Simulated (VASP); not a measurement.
# V (Im-3m) in VASP: a series of runs

The runs below take V through single point, relaxation of cell and atoms, with PBEsol.

Everything below comes from runs of VASP 6.6.1. Logs are shortened: lines on timing, memory, paths and dates and some standing lists are left out, and cuts for length are marked.

**1. The cell of the first run**

The structure is cubic, space group Im-3m (No. 229). The conventional cell has a = 2.951 Å, b = 2.951 Å, c = 2.951 Å, α = 90.00°, β = 90.00°, γ = 90.00°. Within 3.4 Å of V (site symmetry m-3m) lie 14 V at 2.56 to 2.95 Å.

**2. Single point, PBEsol**

INCAR reads:

```
SYSTEM = V
ALGO     = Normal         ! electronic algorithm
EDIFF    = 1E-7           ! SCF threshold, eV
ENCUT    = 520            ! plane-wave cutoff, eV
GGA      = PS             ! functional
ISIF     = 2              ! what is computed and relaxed
ISMEAR   = 0              ! smearing method
LASPH    = .TRUE.         ! aspherical terms in the spheres
LCHARG   = .FALSE.        ! write CHGCAR
LREAL    = .FALSE.        ! projectors in reciprocal space
LWAVE    = .FALSE.        ! write WAVECAR
NBANDS   = 12             ! bands
NELM     = 60             ! most SCF steps
PREC     = Accurate       ! precision mode
SIGMA    = 0.1            ! smearing width, eV
```

KPOINTS reads:

```
k-points
0
G
  8 8 8
  0 0 0
```

POSCAR reads:

```
V
1.0
   -1.4757104115      1.4757104115      1.4757104115
    1.4757104115     -1.4757104115      1.4757104115
    1.4757104115      1.4757104115     -1.4757104115
V
1
Direct
    0.0000000000      0.0000000000      0.0000000000
```

Potentials or basis: VASP PAW PBE potentials, release 64 (V_sv).

Command:

```sh
$ cat potpaw_PBE.64/V_sv/POTCAR > POTCAR
$ mpirun -np 1 vasp_std > vasp.out
```

OUTCAR:

```text
SYSTEM = V
   EDIFF = 1E-7
   ENCUT = 520
   GGA = PS
   ISIF = 2
   ISMEAR = 0
   LASPH = .TRUE.
   LREAL = .FALSE.
   NELM = 60
   PREC = Accurate

 ion  position               nearest neighbor table
   1  0.000  0.000  0.000-

  LATTYP: Found a body centered cubic cell.
 ALAT       =     2.9514208230

  Lattice vectors:

 A1 = (  -1.4757104115,   1.4757104115,   1.4757104115)
 A2 = (   1.4757104115,  -1.4757104115,   1.4757104115)
 A3 = (   1.4757104115,   1.4757104115,  -1.4757104115)

Analysis of symmetry for initial positions (statically):
=====================================================================
 Subroutine PRICEL returns:
 Original cell was already a primitive cell.

 Routine SETGRP: Setting up the symmetry group for a
 body centered cubic supercell.

 Subroutine GETGRP returns: Found 48 space group operations
 (whereof 48 operations were pure point group operations)
 out of a pool of 48 trial point group operations.

The static configuration has the point symmetry O_h .

Analysis of symmetry for dynamics (positions and initial velocities):
=====================================================================
 Subroutine PRICEL returns:
 Original cell was already a primitive cell.

 Routine SETGRP: Setting up the symmetry group for a
 body centered cubic supercell.

 Subroutine GETGRP returns: Found 48 space group operations
 (whereof 48 operations were pure point group operations)
 out of a pool of 48 trial point group operations.

The dynamic configuration has the point symmetry O_h .

 Subroutine INISYM returns: Found 48 space group operations
 (whereof 48 operations are pure point group operations),
 and found     1 'primitive' translations

----------------------------------------------------------------------------------------

                                     Primitive cell

  volume of cell :      12.8547

  direct lattice vectors                    reciprocal lattice vectors
    -1.475710411  1.475710411  1.475710411     0.000000000  0.338819863  0.338819863
     1.475710411 -1.475710411  1.475710411     0.338819863  0.000000000  0.338819863
     1.475710411  1.475710411 -1.475710411     0.338819863  0.338819863  0.000000000

  length of vectors
     2.556005410  2.556005410  2.556005410     0.479163646  0.479163646  0.479163646

[... 77 lines left out ...]
   NELM   =     60;   NELMIN=  2; NELMDL= -5     # of ELM steps
   EDIFF  = 0.1E-06   stopping-criterion for ELM
   LREAL  =      F    real-space projection
   EDIFFG = 0.1E-05   stopping-criterion for IOM
   NSW    =      0    number of steps for IOM
   IBRION =     -1    ionic relax: 0-MD 1-quasi-New 2-CG
   NFREE  =      0    steps in history (QN), initial steepest desc. (CG)
   ISIF   =      2    stress and relaxation
   ISYM   =      2    0-nonsym 1-usesym 2-fastsym
   POTIM  = 0.5000    time-step for ionic-motion
   TEBEG  =    0.0;   TEEND  =   0.0 temperature during run
   PSTRESS=    0.0 pullay stress
   NELECT =      13.0000    total number of electrons
   NUPDOWN=      -1.0000    fix difference up-down
   EMIN   =  10.00;   EMAX   =-10.00  energy-range for DOS
   EFERMI =   0.00;   METHOD = LEGACY
   ISMEAR =     0;   SIGMA  =   0.10  broadening in eV -4-tet -1-fermi 0-gaus
   EFERMI_NEDOS =   21; number of points for ismear=-14 and -15
   IALGO  =     38    algorithm
   IMIX   =      4    mixing-type and parameters
     AMIX     =   0.40;   BMIX     =  1.00
     AMIX_MAG =   1.60;   BMIX_MAG =  1.00
  volume/ion in A,a.u.               =      12.85        86.75
  Fermi-wavevector in a.u.,A,eV,Ry     =   1.643242  3.105277 36.739045  2.700244
  Thomas-Fermi vector in A             =   2.733409
   LORBIT       =      0    0 simple, 1 ext, 2 COOP (PROOUT), +10 PAW based schemes
   GGA     = PS    functional components
   LHFCALC =     F    Hartree Fock is set to
   AEXX    =    0.0000 exact exchange contribution
   IVDW    =     0    specifies the selected vdW correction
   LEPSILON=     F    determine dielectric tensor
   LRPA    =     F    only Hartree local field effects (RPA)
 non-spin polarized calculation
 Gauss-broadening in eV      SIGMA  =   0.10
  energy-cutoff  :      520.00
  volume of cell :       12.85
 maximum number of plane-waves:       370
   NGX =  9   NGY =  9   NGZ =  9

 number of electron      13.0000005 magnetization

 Free energy of the ion-electron system (eV)
  ---------------------------------------------------
  ext. energy  EPLUGINS =         0.00000000
  ---------------------------------------------------
  free energy    TOTEN  =        -9.65689361 eV

  energy without entropy =       -9.64903250  energy(sigma->0) =       -9.65296306

 E-fermi :  10.1636     XC(G=0): -13.3120

 val. band max:       10.1444407795   @ k =   0.2500   0.0000   0.0000
 cond. band min:      10.1690604015   @ k =  -0.2500   0.2500   0.1250
 fundamental gap:      0.0246196221
 Fermi energy:        10.1636272035

 k-point     1 :       0.0000    0.0000    0.0000
  band No.  band energies     occupation
      1     -53.2293      2.00000
      2     -26.5493      2.00000
      3     -26.5493      2.00000
      4     -26.5493      2.00000
      5       3.4592      2.00000
      6      10.6020      0.00000
      7      10.6020      0.00000
      8      10.6020      0.00000
      9      12.7299      0.00000
     10      12.7299      0.00000
     11      31.0028      0.00000
     12      31.0028      0.00000
[... 331 lines left out ...]
 k-point    24 :      -0.3750    0.3750    0.2500
  band No.  band energies     occupation
      1     -52.9348      2.00000
      2     -27.3280      2.00000
      3     -27.0221      2.00000
      4     -26.9294      2.00000
      5       7.8535      2.00000
      6       8.5597      2.00000
      7      11.0827      0.00000
      8      11.7139      0.00000
      9      13.5507      0.00000
     10      15.4997      0.00000
     11      23.9283      0.00000
     12      26.2256      0.00000

 [... further k-points ...]
[... 5 lines left out ...]
  --------------------------------------------------------------------------------------
  -------------------------------------------------------------------------------------
  Total        0.0221913      0.0221913      0.0221913      0.0000000     -0.0000000      0.0000000
  in kB        2.7658634      2.7658634      2.7658634      0.0000000     -0.0000000      0.0000000
  external PRESSURE =       2.7658634 kB  Pullay stress =       0.0000000 kB

 VOLUME and BASIS-vectors are now :
 -----------------------------------------------------------------------------
  energy-cutoff  :      520.00
  volume of cell :       12.85
      direct lattice vectors                 reciprocal lattice vectors
    -1.475710411  1.475710411  1.475710411     0.000000000  0.338819863  0.338819863
     1.475710411 -1.475710411  1.475710411     0.338819863  0.000000000  0.338819863
     1.475710411  1.475710411 -1.475710411     0.338819863  0.338819863  0.000000000

 POSITION                                       TOTAL-FORCE (eV/Angst)
 -----------------------------------------------------------------------------------
      0.00000      0.00000      0.00000        -0.000000      0.000000      0.000000
 -----------------------------------------------------------------------------------
    total drift:                                0.000000     -0.000000     -0.000000

  FREE ENERGIE OF THE ION-ELECTRON SYSTEM (eV)
  ---------------------------------------------------
  free  energy   TOTEN  =        -9.6568936109 eV

  energy  without entropy=       -9.6490325049  energy(sigma->0) =       -9.65296306
```

OSZICAR:

```text
N       E                     dE             d eps       ncg     rms          rms(c)
DAV:   1     0.953720220048E+02    0.95372E+02   -0.69025E+03   700   0.121E+03
DAV:   2    -0.976865636240E+01   -0.10514E+03   -0.10176E+03   708   0.337E+02
DAV:   3    -0.111109144306E+02   -0.13423E+01   -0.13395E+01   776   0.450E+01
DAV:   4    -0.111173864933E+02   -0.64721E-02   -0.64720E-02   744   0.333E+00
DAV:   5    -0.111174625168E+02   -0.76023E-04   -0.76023E-04   772   0.341E-01    0.206E+01
DAV:   6    -0.968317064590E+01    0.14343E+01   -0.32574E+00   728   0.303E+01    0.209E+00
DAV:   7    -0.966553541170E+01    0.17635E-01   -0.30852E-02   700   0.224E+00    0.134E+00
DAV:   8    -0.965687213860E+01    0.86633E-02   -0.43063E-03   744   0.100E+00    0.593E-02
DAV:   9    -0.965688883123E+01   -0.16693E-04   -0.14662E-04   708   0.171E-01    0.354E-02
DAV:  10    -0.965689312398E+01   -0.42927E-05   -0.51121E-06   748   0.272E-02    0.381E-03
DAV:  11    -0.965689367195E+01   -0.54797E-06   -0.59372E-08   448   0.364E-03    0.114E-03
DAV:  12    -0.965689361090E+01    0.61047E-07   -0.12970E-08   352   0.186E-03
   1 F= -.96568936E+01 E0= -.96529631E+01  d E =-.786111E-02
```

stdout:

```text
POSCAR found type information on POSCAR V
 POSCAR found :  1 types and       1 ions
 scaLAPACK will be used
 -----------------------------------------------------------------------------
|                                                                             |
|                                                                             |
|     You enforced a specific xc type in the INCAR file but a different       |
|     I HOPE YOU KNOW WHAT YOU ARE DOING!                                     |
|                                                                             |
 -----------------------------------------------------------------------------

 LDA part: xc-table for (Slater+PW92), standard interpolation
 POSCAR, INCAR and KPOINTS ok, starting setup
 FFT: planning ... GRIDC
 FFT: planning ... GRID_SOFT
 FFT: planning ... GRID
 WAVECAR not read
 entering main loop
```

It took 4.5 s on 1 thread of Intel Xeon 8259CL, shared host; peak memory 0.12 GiB.

What came out:

```yaml
Free_energy: -9.6569 eV
Pressure: 0.3 GPa
Band_gap_on_the_k_mesh: zero (an odd number of electrons rules out a gap without spin polarisation)
```

Caveat: the k points lie up to 0.38 Å⁻¹ apart, too coarse for converged energies and pressures of a metal; the PAW data sets were made with another functional, which shifts forces and pressure a little.

**3. Relaxation of cell and atoms, PBEsol**

This run uses another cell than the first one, of 15.08 Å³/atom.

INCAR reads:

```
SYSTEM = V
ALGO     = Normal         ! electronic algorithm
EDIFF    = 1E-6           ! SCF threshold, eV
EDIFFG   = -0.05          ! ionic threshold
ENCUT    = 600            ! plane-wave cutoff, eV
GGA      = PS             ! functional
IBRION   = 2              ! ionic algorithm
ISIF     = 3              ! what is computed and relaxed
ISMEAR   = 0              ! smearing method
LASPH    = .True.         ! aspherical terms in the spheres
LCHARG   = .False.        ! write CHGCAR
LREAL    = .False.        ! projectors in reciprocal space
LWAVE    = .False.        ! write WAVECAR
NELM     = 60             ! most SCF steps
NSW      = 80             ! ionic steps
PREC     = Accurate       ! precision mode
SIGMA    = 0.1            ! smearing width, eV
```

KPOINTS reads:

```
k-points
0
Gamma
  8 8 8
  0 0 0
```

POSCAR reads:

```
V
1.0
   -1.5563420802      1.5563420802      1.5563420802
    1.5563420802     -1.5563420802      1.5563420802
    1.5563420802      1.5563420802     -1.5563420802
V
1
Direct
    0.0000000000      0.0000000000      0.0000000000
```

Potentials or basis: VASP PAW PBE potentials, release 64 (V_sv).

Command:

```sh
$ cat potpaw_PBE.64/V_sv/POTCAR > POTCAR
$ mpirun -np 1 vasp_std > vasp.out
```

It took 16 s on 1 thread of Intel Xeon 8259CL, shared host; peak memory 0.14 GiB.

It converged, with:

```
Free energy                           : -9.6593 eV
Relaxed volume                        : 12.88 Å³/atom
Relaxed cell                          : a = 2.557 Å, b = 2.557 Å, c = 2.557 Å, α = 109.47°, β = 109.47°, γ = 109.47°
Space group after relaxing (to 0.1 Å) : Im-3m (No. 229)
Energy gained by relaxing             : 181.4 meV/atom
Ionic steps                           : 4
Pressure after relaxing               : -0.2 GPa
Band gap on the k mesh                : zero (an odd number of electrons rules out a gap without spin polarisation)
```

Step by step:
```
step  energy change (eV)  largest force (eV/Å)  pressure (GPa)  volume (Å³)
   1              0.0000                0.0000          -22.90        15.08
   2              0.0867                0.0000           49.25        10.85
   3             -0.1811                0.0000           -1.28        12.94
   4             -0.1814                0.0000           -0.19        12.88
```

Final structure:
```cif
data_structure
_symmetry_space_group_name_H-M 'P 1'
_symmetry_Int_Tables_number 1
_cell_length_a 2.5574
_cell_length_b 2.5574
_cell_length_c 2.5574
_cell_angle_alpha 109.471
_cell_angle_beta 109.471
_cell_angle_gamma 109.471
_cell_volume 12.88
loop_
_atom_site_label
_atom_site_type_symbol
_atom_site_fract_x
_atom_site_fract_y
_atom_site_fract_z
_atom_site_occupancy
V1 V 0.00000 0.00000 0.00000 1
```

Levels at points of the mesh, in eV from the Fermi level:
```csv
k point,band 4,band 5,band 6,band 7,band 8,band 9
"(0.00, 0.00, 0.00)",-36.72,-6.70,0.44,0.44,0.44,2.56
"(0.50, 0.00, 0.00)",-36.73,-3.34,-1.21,1.81,2.58,2.96
"(0.50, 0.50, 0.50)",-37.43,-3.22,-3.22,3.99,3.99,3.99
```

Caveat: the PAW data sets were made with another functional, which shifts forces and pressure a little.

**4. Single point, PBEsol, collinear spin, ferromagnetic start**

This run uses another cell than the first one, of 15.08 Å³/atom.

INCAR reads:

```
SYSTEM = V
PREC = Accurate ; ENCUT = 520
EDIFF = 1E-7 ; ISMEAR = 0
SIGMA = 0.1 ; LREAL = .FALSE.
LASPH = .TRUE. ; NELM = 150
ALGO = Normal ; ISIF = 2
LWAVE = .FALSE. ; LCHARG = .TRUE.
ISPIN = 2 ; MAGMOM = 2
LORBIT = 11 ; LMAXMIX = 4
GGA = PS ; LELF = .TRUE.
LVHAR = .TRUE. ; NBANDS = 16
```

KPOINTS reads:

```
Automatic mesh
0
G
  8 8 8
  0 0 0
```

POSCAR is that of step 3.

Command:

```sh
$ cat potpaw_PBE.64/V_sv/POTCAR > POTCAR
$ mpirun -np 1 vasp_std > vasp.out
```

Wall time 19 s (1 thread of Intel Xeon 8259CL, shared host); peak memory 0.13 GiB.

Results (log left out):

```
Free energy                                           : -9.4779 eV
Pressure                                              : -22.8 GPa
Net moment                                            : 0.00 μB per cell
Valence electrons inside the program's atomic spheres : V 11.49
```

Levels at points of the mesh, in eV from the Fermi level:
Spin up:
| k point | band 4 | band 5 | band 6 | band 7 | band 8 | band 9 |
| --- | --- | --- | --- | --- | --- | --- |
| (0.00, 0.00, 0.00) | -37.17 | -6.36 | 0.38 | 0.38 | 0.38 | 2.11 |
| (0.50, 0.00, 0.00) | -37.17 | -2.84 | -0.95 | 1.27 | 2.10 | 2.41 |
| (0.50, 0.50, 0.50) | -37.61 | -2.55 | -2.55 | 3.23 | 3.23 | 3.23 |
Spin down:
```tsv
k point	band 2	band 3	band 4	band 5	band 6	band 7	band 8	band 9	band 10	band 11
(0.00, 0.00, 0.00)	-37.17	-37.17	-37.17	-6.36	0.38	0.38	0.38	2.11	2.11	19.57
(0.50, 0.00, 0.00)	-37.80	-37.37	-37.17	-2.84	-0.95	1.27	2.10	2.41	3.57	8.83
(0.50, 0.50, 0.50)	-37.61	-37.61	-37.61	-2.55	-2.55	3.23	3.23	3.23	9.15	9.15
```

Caveat: the cell stands under tension; the PAW data sets were made with another functional, which shifts forces and pressure a little.

**5. Single point, PBEsol**

This run uses another cell than the first one, of 12.95 Å³/atom.

INCAR reads:

```
SYSTEM = V
PREC = Accurate ; ENCUT = 520
EDIFF = 1E-7 ; ISMEAR = 0
SIGMA = 0.1 ; LREAL = .FALSE.
LASPH = .TRUE. ; NELM = 80
ALGO = Normal ; ISIF = 2
LWAVE = .FALSE. ; LCHARG = .FALSE.
GGA = PS ; NBANDS = 12
```

KPOINTS reads:

```
regular mesh
0
G
  20 20 20
  0 0 0
```

POSCAR reads:

```
V
1.0
   -1.4793503622      1.4793503622      1.4793503622
    1.4793503622     -1.4793503622      1.4793503622
    1.4793503622      1.4793503622     -1.4793503622
V
1
Direct
    0.0000000000      0.0000000000      0.0000000000
```

Command:

```sh
$ cat potpaw_PBE.64/V_sv/POTCAR > POTCAR
$ mpirun -np 1 vasp_std > vasp.out
```

It took 32 s on 1 thread of Intel Xeon 8259CL, shared host; peak memory 0.15 GiB.

Results (log left out):

| Quantity | Value |
| --- | --- |
| Free energy | -9.6391 eV |
| Pressure | 0.3 GPa |
| Band gap on the k mesh | zero (an odd number of electrons rules out a gap without spin polarisation) |

Levels at points of the mesh, in eV from the Fermi level:
| k point | band 4 | band 5 | band 6 | band 7 | band 8 | band 9 | band 10 | band 11 |
| --- | --- | --- | --- | --- | --- | --- | --- | --- |
| (0.00, 0.00, 0.00) | -36.76 | -6.67 | 0.42 | 0.42 | 0.42 | 2.53 | 2.53 | 20.80 |
| (0.50, 0.00, 0.00) | -36.77 | -3.32 | -1.21 | 1.80 | 2.54 | 2.92 | 4.36 | 10.68 |
| (0.50, 0.50, 0.50) | -37.46 | -3.19 | -3.19 | 3.94 | 3.94 | 3.94 | 10.56 | 10.56 |

Caveat: the PAW data sets were made with another functional, which shifts forces and pressure a little.

**6. Relaxation of cell and atoms, PBEsol**

INCAR reads:

```
PREC = Accurate
ENCUT = 600
EDIFF = 1E-6
ISMEAR = 0
SIGMA = 0.1
LREAL = F
LASPH = T
NELM = 60
ALGO = Fast
ISIF = 3
LWAVE = F
LCHARG = F
GGA = PS
IBRION = 2
NSW = 80
EDIFFG = -0.01
```

KPOINTS reads:

```
Automatic mesh
0
Gamma
  20 20 20
```

POSCAR reads:

```
V
1.0
   -1.4757104115      1.4757104115      1.4757104115
    1.4757104115     -1.4757104115      1.4757104115
    1.4757104115      1.4757104115     -1.4757104115
V
1
Direct
    0.0000000000      0.0000000000      0.0000000000
```

Potentials or basis: VASP PAW PBE potentials, release 64 (V_sv).

Command:

```sh
$ cat potpaw_PBE.64/V_sv/POTCAR > POTCAR
$ mpirun -np 1 vasp_std > vasp.out
```

It took 76 s on 1 thread of Intel Xeon 8259CL, shared host; peak memory 0.16 GiB.

Results (log left out):

- Free energy: -9.6391 eV
- Relaxed volume: 12.96 Å³/atom
- Relaxed cell: a = 2.563 Å, b = 2.563 Å, c = 2.563 Å, α = 109.47°, β = 109.47°, γ = 109.47°
- Space group after relaxing (to 0.1 Å): Im-3m (No. 229)
- Energy gained by relaxing: 0.6 meV/atom
- Ionic steps: 3
- Pressure after relaxing: 0.0 GPa
- Band gap on the k mesh: zero (an odd number of electrons rules out a gap without spin polarisation)

The path:
```tsv
step	energy change (eV)	largest force (eV/Å)	pressure (GPa)	volume (Å³)
1	0.0000	0.0000	1.76	12.85
2	0.0006	0.0000	-2.30	13.12
3	-0.0006	0.0000	0.03	12.96
```

Final structure:
```xyz
1
Lattice="-1.4798 1.4798 1.4798 1.4798 -1.4798 1.4798 1.4798 1.4798 -1.4798" Properties=species:S:1:pos:R:3 pbc="T T T"
V     0.0000    0.0000    0.0000
```

Levels at points of the mesh, in eV from the Fermi level:
| k point | band 4 | band 5 | band 6 | band 7 | band 8 | band 9 | band 10 |
| --- | --- | --- | --- | --- | --- | --- | --- |
| (0.00, 0.00, 0.00) | -36.76 | -6.67 | 0.42 | 0.42 | 0.42 | 2.53 | 2.53 |
| (0.50, 0.00, 0.00) | -36.77 | -3.31 | -1.21 | 1.79 | 2.54 | 2.91 | 4.35 |
| (0.50, 0.50, 0.50) | -37.46 | -3.18 | -3.18 | 3.94 | 3.94 | 3.94 | 10.55 |

Caveat: the PAW data sets were made with another functional, which shifts forces and pressure a little. Zero-point motion and thermal expansion aren't in these numbers.

**7. The runs side by side**

| task | spin | cell | k mesh | cutoff (eV) | gap on the mesh (eV) | pressure (GPa) | relaxed volume (Å³/atom) |
| --- | --- | --- | --- | --- | --- | --- | --- |
| single point | off | a = 2.556 Å, angles 109.5°, 1 atom | 8 × 8 × 8 | 520 | none | 0.3 | - |
| relaxation of cell and atoms | off | relaxed from a = 2.696 Å, angles 109.5°, 1 atom | 8 × 8 × 8 | 600 | none | -0.2 | 12.88 |
| single point | collinear, ferromagnetic start | a = 2.696 Å, angles 109.5°, 1 atom | 8 × 8 × 8 | 520 | none | -22.8 | - |
| single point | off | a = 2.562 Å, angles 109.5°, 1 atom | 20 × 20 × 20 | 520 | none | 0.3 | - |
| relaxation of cell and atoms | off | relaxed from a = 2.556 Å, angles 109.5°, 1 atom | 20 × 20 × 20 | 600 | none | 0.0 | 12.96 |

Alike in all rows: level PBEsol; potentials or basis VASP PAW PBE potentials, release 64 (V_sv); smearing gaussian 0.1 eV.

Caveats: some runs use coarse meshes; the PAW data sets were made with another functional, which shifts forces and pressure a little; the cell stands under tension (at least some runs).

Absolute energies hang on the potentials; compare differences alone.
